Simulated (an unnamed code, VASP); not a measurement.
## Ti2Cl in VASP and in the unnamed code

```
Ti Cl
1.0
     4.72109    0.00000    0.00000
    -2.36054    4.08859    0.00000
     0.00000    0.00000    5.78341
Ti Cl
4 2
Direct
  0.33330 0.66670 0.75000
  0.66660 0.33330 0.25000
  0.00000 0.00000 0.00000
  0.00000 0.00000 0.50000
  0.33330 0.66670 0.25000
  0.66660 0.33330 0.75000
```

Alike in both runs: task single point; functional r2SCAN; k mesh 8 × 8 × 6; occupations fermi-dirac, width 0.019 eV; no spin polarisation.

```csv
,VASP,unnamed code
version,VASP 6.6.1,unnamed code
potentials or method,"VASP PAW PBE potentials, release 64 (Ti_sv, Cl)",PAW plane waves
plane-wave cutoff (eV),520,500
valence electrons in the cell,62,62
```

VASP gave:

```
pressure (GPa) : -8.0
```

Q: What did the unnamed code give for the same quantities?

A: Pressure (GPa): -8.3.

VASP's potentials were made for PBE, not for r2SCAN. The unnamed code's warnings: structure snapped to symmetry.
